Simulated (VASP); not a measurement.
Here is a VASP 6.6.1 calculation.

The input INCAR:

```
ALGO = Normal ; EDIFF = 1E-7
EDIFFG = -0.04 ; ENCUT = 600
GGA = PE ; GGA_COMPAT = F
IBRION = 2 ; ISIF = 3
ISMEAR = 0 ; LASPH = T
LCHARG = F ; LREAL = F
LWAVE = F ; NELM = 120
NELMIN = 4 ; NSW = 90
PREC = Accurate ; SIGMA = 0.1
```

KPOINTS

```
k-points
0
Gamma
  4 4 4
```

File POSCAR:

```
CsOs2
1.0
    0.0000000000      3.3609237400      3.3609237400
    3.3609237400      0.0000000000      3.3609237400
    3.3609237400      3.3609237400      0.0000000000
Cs Os
1 2
Direct
    0.0000000000      0.0000000000      0.0000000000
    0.2500000000      0.2500000000      0.2500000000
    0.5000000000      0.5000000000      0.5000000000
```

Potentials or basis: VASP PAW PBE potentials, release 64 (Cs_sv, Os).

The run is started by

```console
$ cat potpaw_PBE.64/Cs_sv/POTCAR potpaw_PBE.64/Os/POTCAR > POTCAR
$ mpirun -np 1 vasp_std > vasp.out
```

Question: Estimate the relaxed volume.

Answer: 23.29 Å³/atom.

Question: Predict the band gap on the k mesh.

Answer: Zero (an odd number of electrons rules out a gap without spin polarisation).

The path:
```tsv
step	energy change (eV)	largest force (eV/Å)	pressure (GPa)	volume (Å³)
1	0.0000	0.0000	-6.46	75.93
2	-0.0328	0.0000	7.75	65.26
3	-0.1351	0.0000	-0.07	69.86
```

Caveat: the k points lie up to 0.42 Å⁻¹ apart in the final cell, too coarse for converged energies and pressures of a metal; spin-orbit coupling is left out, which moves the levels of the heavy elements.

Run time: the PBE cell relaxation behind this (3 atoms in its input) took 36 s of wall time on one MPI rank of Intel Xeon 8481C. The host was shared with other jobs.
